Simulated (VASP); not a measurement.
# MnO in VASP: a series of runs

Aim: see how the results for MnO move with the level of theory and the settings. Levels: PBEsol-based screened hybrid, PBE. Tasks: single point.

Everything below comes from runs of VASP 6.6.1. Logs are shortened: lines on timing, memory, paths and dates and some standing lists are left out, and cuts for length are marked.

**1. The cell of the first run**

Symmetry: F-43m, No. 216, cubic system. Conventional cell: a = 4.740 Å, b = 4.740 Å, c = 4.740 Å, α = 90.00°, β = 90.00°, γ = 90.00°. Within 2.7 Å of Mn (site symmetry -43m) lie 4 O at 2.05 Å. Within 2.7 Å of O (site symmetry -43m) lie 4 Mn at 2.05 Å.

**2. Single point, PBEsol-based screened hybrid, collinear spin, ferromagnetic start**

POSCAR

```
MnO
1.0
    0.0000000000      2.3701346612      2.3701346612
    2.3701346612      0.0000000000      2.3701346612
    2.3701346612      2.3701346612      0.0000000000
Mn O
1 1
Direct
    0.0000000000      0.0000000000      0.0000000000
    0.2500000000      0.2500000000      0.2500000000
```

INCAR.step1

```
SYSTEM = MnO
  ALGO = Normal
  EDIFF = 1E-5
  ENCUT = 520
  GGA = PE
  ISIF = 2
  ISMEAR = -1
  ISPIN = 2
  LASPH = .TRUE.
  LCHARG = .FALSE.
  LMAXMIX = 4
  LORBIT = 11
  LREAL = .FALSE.
  LWAVE = .TRUE.
  MAGMOM = 4 0
  NBANDS = 20
  NELM = 150
  PREC = Accurate
  SIGMA = 0.05
```

INCAR.step2

```
SYSTEM = MnO
  AEXX = 0.25
  ALGO = Normal
  EDIFF = 1E-6
  ENCUT = 520
  GGA = PS
  HFSCREEN = 0.207
  ISIF = 2
  ISMEAR = -1
  ISPIN = 2
  ISTART = 1
  LASPH = .TRUE.
  LCHARG = .FALSE.
  LHFCALC = .TRUE.
  LMAXMIX = 4
  LORBIT = 11
  LREAL = .FALSE.
  LWAVE = .FALSE.
  MAGMOM = 4 0
  NBANDS = 20
  NELM = 150
  PREC = Accurate
  PRECFOCK = Normal
  SIGMA = 0.05
```

KPOINTS

```
k-points
0
G
  5 5 5
  0 0 0
```

Potentials or basis: VASP PAW PBE potentials, release 64 (Mn_pv, O).

Run with:

```
cat potpaw_PBE.64/Mn_pv/POTCAR potpaw_PBE.64/O/POTCAR > POTCAR
cp INCAR.step1 INCAR
mpirun -np 1 vasp_std > vasp.out
cp INCAR.step2 INCAR
mpirun -np 1 vasp_std > vasp.out
```

OUTCAR:

```text
SYSTEM = MnO
   AEXX = 0.25
   EDIFF = 1E-6
   ENCUT = 520
   GGA = PS
   HFSCREEN = 0.207
   ISIF = 2
   ISMEAR = -1
   ISPIN = 2
   ISTART = 1
   LASPH = .TRUE.
   LHFCALC = .TRUE.
   LORBIT = 11
   LREAL = .FALSE.
   NELM = 150
   PREC = Accurate
   PRECFOCK = Normal

 ion  position               nearest neighbor table
   1  0.000  0.000  0.000-   2 2.05   2 2.05   2 2.05   2 2.05
   2  0.250  0.250  0.250-   1 2.05   1 2.05   1 2.05   1 2.05

  LATTYP: Found a face centered cubic cell.
 ALAT       =     4.7402693224

  Lattice vectors:

 A1 = (   0.0000000000,   2.3701346612,   2.3701346612)
 A2 = (   2.3701346612,   0.0000000000,   2.3701346612)
 A3 = (   2.3701346612,   2.3701346612,   0.0000000000)

Analysis of symmetry for initial positions (statically):
=====================================================================
 Subroutine PRICEL returns:
 Original cell was already a primitive cell.

 Routine SETGRP: Setting up the symmetry group for a
 face centered cubic supercell.

 Subroutine GETGRP returns: Found 24 space group operations
 (whereof 24 operations were pure point group operations)
 out of a pool of 48 trial point group operations.

The static configuration has the point symmetry T_d .

Analysis of symmetry for dynamics (positions and initial velocities):
=====================================================================
 Subroutine PRICEL returns:
 Original cell was already a primitive cell.

 Routine SETGRP: Setting up the symmetry group for a
 face centered cubic supercell.

 Subroutine GETGRP returns: Found 24 space group operations
 (whereof 24 operations were pure point group operations)
 out of a pool of 48 trial point group operations.

The dynamic configuration has the point symmetry T_d .

Analysis of structural, dynamic, and magnetic symmetry:
=====================================================================
 Subroutine PRICEL returns:
 Original cell was already a primitive cell.

 Routine SETGRP: Setting up the symmetry group for a
 face centered cubic supercell.

 Subroutine GETGRP returns: Found 24 space group operations
 (whereof 24 operations were pure point group operations)
 out of a pool of 48 trial point group operations.

The overall configuration has the point symmetry T_d .

 Subroutine INISYM returns: Found 24 space group operations
 (whereof 24 operations are pure point group operations),
 and found     1 'primitive' translations

----------------------------------------------------------------------------------------

                                     Primitive cell

  volume of cell :      26.6286

  direct lattice vectors                    reciprocal lattice vectors
     0.000000000  2.370134661  2.370134661    -0.210958478  0.210958478  0.210958478
     2.370134661  0.000000000  2.370134661     0.210958478 -0.210958478  0.210958478
     2.370134661  2.370134661  0.000000000     0.210958478  0.210958478 -0.210958478

  length of vectors
     3.351876583  3.351876583  3.351876583     0.365390802  0.365390802  0.365390802

  position of ions in fractional coordinates (direct lattice)
     0.000000000  0.000000000  0.000000000
     0.250000000  0.250000000  0.250000000

  ion indices of the primitive-cell ions
   primitive index   ion index
                 1           1
                 2           2

----------------------------------------------------------------------------------------

 KPOINTS: k-points

Automatic generation of k-mesh.
 Grid dimensions read from file:
 generate k-points for:    5    5    5

 Generating k-lattice:

  Cartesian coordinates                     Fractional coordinates (reciprocal lattice)
    -0.042191696  0.042191696  0.042191696     0.200000000  0.000000000  0.000000000
     0.042191696 -0.042191696  0.042191696     0.000000000  0.200000000  0.000000000
     0.042191696  0.042191696 -0.042191696     0.000000000  0.000000000  0.200000000

  Length of vectors
     0.073078160  0.073078160  0.073078160

  Shift w.r.t. Gamma in fractional coordinates (k-lattice)
     0.000000000  0.000000000  0.000000000

 Subroutine IBZKPT returns following result:
 ===========================================

 Found     10 irreducible k-points:

 Following reciprocal coordinates:
            Coordinates               Weight
  0.000000  0.000000  0.000000      1.000000
  0.200000  0.000000  0.000000      8.000000
  0.400000  0.000000  0.000000      8.000000
  0.200000  0.200000  0.000000      6.000000
  0.400000  0.200000  0.000000     24.000000
 -0.400000  0.200000  0.000000     24.000000
 -0.200000  0.200000  0.000000     12.000000
  0.400000  0.400000  0.000000      6.000000
 -0.400000  0.400000  0.000000     12.000000
 -0.400000  0.400000  0.200000     24.000000
   k-points           NKPTS =     10   k-points in BZ     NKDIM =    125   number of bands    NBANDS=     20
   number of dos      NEDOS =    301   number of ions     NIONS =      2
   total plane-waves  NPLWV =  21952
   dimension x,y,z NGX =    28 NGY =   28 NGZ =   28
   dimension x,y,z NGXF=    56 NGYF=   56 NGZF=   56
   ions per type =               1   1
   NGX,Y,Z   is equivalent  to a cutoff of  13.89, 13.89, 13.89 a.u.
   NGXF,Y,Z  is equivalent  to a cutoff of  27.77, 27.77, 27.77 a.u.
 SYSTEM =  MnO
   PREC   = accura    normal or accurate (medium, high low for compatibility)
   ISTART =      1    job   : 0-new  1-cont  2-samecut
   ICHARG =      0    charge: 1-file 2-atom 10-const
   ISPIN  =      2    spin polarized calculation?
   LNONCOLLINEAR =      F non collinear calculations
   LSORBIT =      F    spin-orbit coupling
   LASPH  =      T    aspherical Exc in radial PAW
   ENCUT  =  520.0 eV  38.22 Ry    6.18 a.u.   6.23  6.23  6.23*2*pi/ulx,y,z
   NELM   =    150;   NELMIN=  2; NELMDL=  0     # of ELM steps
   EDIFF  = 0.1E-05   stopping-criterion for ELM
   LREAL  =      F    real-space projection
   EDIFFG = 0.1E-04   stopping-criterion for IOM
   NSW    =      0    number of steps for IOM
   IBRION =     -1    ionic relax: 0-MD 1-quasi-New 2-CG
   NFREE  =      0    steps in history (QN), initial steepest desc. (CG)
   ISIF   =      2    stress and relaxation
   ISYM   =      3    0-nonsym 1-usesym 2-fastsym
   POTIM  = 0.5000    time-step for ionic-motion
   TEBEG  =    0.0;   TEEND  =   0.0 temperature during run
   PSTRESS=    0.0 pullay stress
   NELECT =      19.0000    total number of electrons
   NUPDOWN=      -1.0000    fix difference up-down
   EMIN   =  10.00;   EMAX   =-10.00  energy-range for DOS
   EFERMI =   0.00;   METHOD = LEGACY
   ISMEAR =    -1;   SIGMA  =   0.05  broadening in eV -4-tet -1-fermi 0-gaus
   EFERMI_NEDOS =   21; number of points for ismear=-14 and -15
   IALGO  =     38    algorithm
   IMIX   =      1    mixing-type and parameters
     AMIX     =   0.40;   BMIX     =  1.00
     AMIX_MAG =   1.60;   BMIX_MAG =  1.00
  volume/ion in A,a.u.               =      13.31        89.85
  Fermi-wavevector in a.u.,A,eV,Ry     =   1.462883  2.764449 29.116842  2.140028
  Thomas-Fermi vector in A             =   2.579044
   LORBIT       =     11    0 simple, 1 ext, 2 COOP (PROOUT), +10 PAW based schemes
   GGA     = PS    functional components
   LHFCALC =     T    Hartree Fock is set to
   PRECFOCK=normal    Normal, Fast or Accurate (Low or Medium for compatibility)
   ENCUT4O =  -1.0   cutoff for four orbital integrals eV
   NKREDX  =     1    reduce k-point grid by
   NKREDY  =     1    reduce k-point grid by
   NKREDZ  =     1    reduce k-point grid by
   AEXX    =    0.2500 exact exchange contribution
   HFSCREEN=    0.2070 screening length (either q_TF or 0.3 A-1)
   HFSCREENC=   0.2070 screening length for correlation (either q_TF or 0.3 A-1)
   ENCUTFOCK=  -1.0 apply spherical cutoff to Coloumb kernel
   IVDW    =     0    specifies the selected vdW correction
   LEPSILON=     F    determine dielectric tensor
   LRPA    =     F    only Hartree local field effects (RPA)
 spin polarized calculation
  energy-cutoff  :      520.00
  volume of cell :       26.63
 maximum number of plane-waves:       728
 NGX is ok and might be reduce to    28
  NGX = 20; NGY = 20; NGZ = 20

 number of electron      18.9999992 magnetization       5.0012666

 Free energy of the ion-electron system (eV)
  ---------------------------------------------------
  ext. energy  EPLUGINS =         0.00000000
  ---------------------------------------------------
  free energy    TOTEN  =       -24.16743496 eV

  energy without entropy =      -24.16656748  energy(sigma->0) =      -24.16700122

 E-fermi :   4.4428     XC(G=0):  -8.8411

 val. band max:        4.4384071192   @ k =   0.0000   0.0000   0.0000
 cond. band min:       5.8519164447   @ k =   0.0000   0.0000   0.0000
 fundamental gap:      1.4135093255
 Fermi energy:         4.4428446358

 spin component 1

 k-point     1 :       0.0000    0.0000    0.0000
  band No.  band energies     occupation
      1     -49.2561      1.00000
      2     -49.2561      1.00000
      3     -49.2561      1.00000
      4     -16.7186      1.00000
      5      -2.2846      1.00000
      6      -2.2846      1.00000
[... 12 lines left out ...]
     19      23.6637      0.00000
     20      23.6637      0.00000

 k-point     2 :       0.2000    0.0000    0.0000
  band No.  band energies     occupation
      1     -49.2682      1.00000
      2     -49.2581      1.00000
      3     -49.2581      1.00000
      4     -16.5408      1.00000
      5      -2.6290      1.00000
      6      -2.1355      1.00000
[... 12 lines left out ...]
     19      22.8378      0.00000
     20      28.2394      0.00000
[... 142 lines left out ...]
      2     -49.2741      1.00000
      3     -49.2678      1.00000
      4     -16.0537      1.00000
      5      -2.8571      1.00000
      6      -1.3116      1.00000
[... 12 lines left out ...]
     19      28.5814      0.00000
     20      28.7884      0.00000

 k-point    10 :      -0.4000    0.4000    0.2000
  band No.  band energies     occupation
      1     -49.2843      1.00000
      2     -49.2744      1.00000
      3     -49.2672      1.00000
      4     -16.0880      1.00000
      5      -2.6080      1.00000
      6      -1.8070      1.00000
[... 12 lines left out ...]
     19      27.4254      0.00000
     20      28.7192      0.00000
 Fermi energy:         4.4428446358

 spin component 2

 k-point     1 :       0.0000    0.0000    0.0000
  band No.  band energies     occupation
      1     -42.6271      1.00000
      2     -42.6271      1.00000
      3     -42.6271      1.00000
      4     -16.1900      1.00000
      5      -0.1085      1.00000
      6      -0.1085      1.00000
[... 12 lines left out ...]
     19      25.4896      0.00000
     20      25.4896      0.00000

 k-point     2 :       0.2000    0.0000    0.0000
  band No.  band energies     occupation
      1     -42.6466      1.00000
      2     -42.6302      1.00000
      3     -42.6302      1.00000
      4     -16.0106      1.00000
      5      -0.8924      1.00000
      6      -0.0472      1.00000
[... 12 lines left out ...]
     19      24.6834      0.00000
     20      29.3777      0.00000
[... 143 lines left out ...]
      3     -42.6461      1.00000
      4     -15.5122      1.00000
      5      -1.4626      1.00000
      6      -0.3446      1.00000
[... 12 lines left out ...]
     19      29.3146      0.00000
     20      30.3547      0.00000

 k-point    10 :      -0.4000    0.4000    0.2000
  band No.  band energies     occupation
      1     -42.6729      1.00000
      2     -42.6557      1.00000
      3     -42.6451      1.00000
      4     -15.5475      1.00000
      5      -1.2662      1.00000
      6      -0.5243      1.00000
[... 12 lines left out ...]
     19      28.6236      0.00000
     20      29.5803      0.00000

------------------------ aborting loop because EDIFF is reached ----------------------------------------

  FORCE on cell =-STRESS in cart. coord.  units (eV):
  Direction    XX          YY          ZZ          XY          YZ          ZX
  --------------------------------------------------------------------------------------
  -------------------------------------------------------------------------------------
  Total        0.1055473      0.1055473      0.1055473      0.0000000      0.0000000      0.0000000
  in kB        6.3505117      6.3505117      6.3505117      0.0000000      0.0000000      0.0000000
  external PRESSURE =       6.3505117 kB  Pullay stress =       0.0000000 kB

 VOLUME and BASIS-vectors are now :
 -----------------------------------------------------------------------------
  energy-cutoff  :      520.00
  volume of cell :       26.63
      direct lattice vectors                 reciprocal lattice vectors
     0.000000000  2.370134661  2.370134661    -0.210958478  0.210958478  0.210958478
     2.370134661  0.000000000  2.370134661     0.210958478 -0.210958478  0.210958478
     2.370134661  2.370134661  0.000000000     0.210958478  0.210958478 -0.210958478

 POSITION                                       TOTAL-FORCE (eV/Angst)
 -----------------------------------------------------------------------------------
      0.00000      0.00000      0.00000        -0.000000     -0.000000     -0.000000
      1.18507      1.18507      1.18507         0.000000      0.000000      0.000000
 -----------------------------------------------------------------------------------
    total drift:                                0.000017      0.000012      0.000009

  FREE ENERGIE OF THE ION-ELECTRON SYSTEM (eV)
  ---------------------------------------------------
  free  energy   TOTEN  =       -24.1674349581 eV

  energy  without entropy=      -24.1665674816  energy(sigma->0) =      -24.16700122

 total charge

# of ion       s       p       d       tot
------------------------------------------
    1        0.238   6.232   4.944  11.414
    2        1.548   3.498   0.000   5.047
--------------------------------------------------
tot          1.786   9.731   4.944  16.460

 magnetization (x)

# of ion       s       p       d       tot
------------------------------------------
    1        0.027   0.053   4.454   4.533
    2        0.014   0.140   0.000   0.154
--------------------------------------------------
tot          0.041   0.193   4.454   4.687
```

Run time: 21 min. Hardware: 1 thread of AMD EPYC 7R13 (Zen 3), shared host; peak memory 0.26 GiB.

Results:

| Item | Value |
| --- | --- |
| Free energy | -24.1674 eV |
| Pressure | 0.6 GPa |
| Net moment | 5.00 μB per cell |
| Site moments | Mn +4.53; O +0.15 μB |
| Valence electrons inside the program's atomic spheres | Mn 11.41; O 5.05 |

Caveat: the k points lie up to 0.46 Å⁻¹ apart; the PAW data sets were made with another functional, which shifts forces and pressure a little; a cell with one magnetic atom can't hold antiferromagnetic order, which such compounds often take; semilocal functionals often make such compounds metallic where correlation or magnetic order opens a gap, which also shifts bond lengths.

**3. Single point, PBE, collinear spin, ferromagnetic start (atoms moved at random)**

INCAR

```
SYSTEM = MnO
ALGO = Normal
EDIFF = 1E-6
ENCUT = 520
GGA = PE
ISIF = 2
ISMEAR = -1
ISPIN = 2
LASPH = .TRUE.
LCHARG = .TRUE.
LELF = .TRUE.
LMAXMIX = 4
LORBIT = 11
LREAL = .FALSE.
LUSENCCL = .FALSE.
LVHAR = .TRUE.
LWAVE = .FALSE.
MAGMOM = 4 0
NBANDS = 20
NELM = 150
PREC = Accurate
SIGMA = 0.05
```

KPOINTS

```
k-points
0
G
  9 9 9
  0 0 0
```

POSCAR

```
MnO
1.0
    0.0000000000      2.4365134300      2.4365134300
    2.4365134300      0.0000000000      2.4365134300
    2.4365134300      2.4365134300      0.0000000000
Mn O
1 1
Direct
    0.0030510000     -0.0003870000      0.0018070000
    0.2409470000      0.2401400000      0.2697830000
```

Potentials or basis: VASP PAW PBE potentials, release 64 (Mn_pv, O).

Run with:

```
cat potpaw_PBE.64/Mn_pv/POTCAR potpaw_PBE.64/O/POTCAR > POTCAR
mpirun -np 1 vasp_std > vasp.out
```

It took 22 min on 1 × NVIDIA H100 80GB with 1 thread of Intel Xeon Platinum 8481C at 2.70GHz (Sapphire Rapids), shared host; peak memory 1.4 GiB.

It converged, with:

```yaml
Free_energy: -16.3928 eV
Pressure: -4.4 GPa
Largest_force: 0.221 eV/Å
Net_moment: 5.00 μB per cell
Site_moments: Mn +4.44; O +0.18 μB
Valence_electrons_inside_the_program's_atomic_spheres: Mn 11.34; O 4.97
```

Forces in eV/Å, atoms in the order of the input:
```
Mn   0.085  0.067 -0.192
O   -0.085 -0.067  0.192
```

Stress tensor (GPa, compression positive):
```
-4.31  1.19 -0.41
 1.19 -4.30 -0.52
-0.41 -0.52 -4.48
```

Levels at points of the mesh, in eV from the Fermi level:
Spin up:
| k point | band 10 | band 11 | band 12 | band 13 | band 14 | band 15 |
| --- | --- | --- | --- | --- | --- | --- |
| (0.00, 0.00, 0.00) | -1.41 | -0.15 | -0.04 | 0.09 | 11.72 | 11.73 |
Spin down:
| k point | band 5 | band 6 | band 7 | band 8 | band 9 | band 10 |
| --- | --- | --- | --- | --- | --- | --- |
| (0.00, 0.00, 0.00) | -4.47 | -4.33 | -4.24 | -0.02 | 1.60 | 1.60 |

Caveat: the cell differs from its parent crystal (atoms moved at random); a cell with one magnetic atom can't hold antiferromagnetic order, which such compounds often take; semilocal functionals often make such compounds metallic where correlation or magnetic order opens a gap, which also shifts bond lengths.
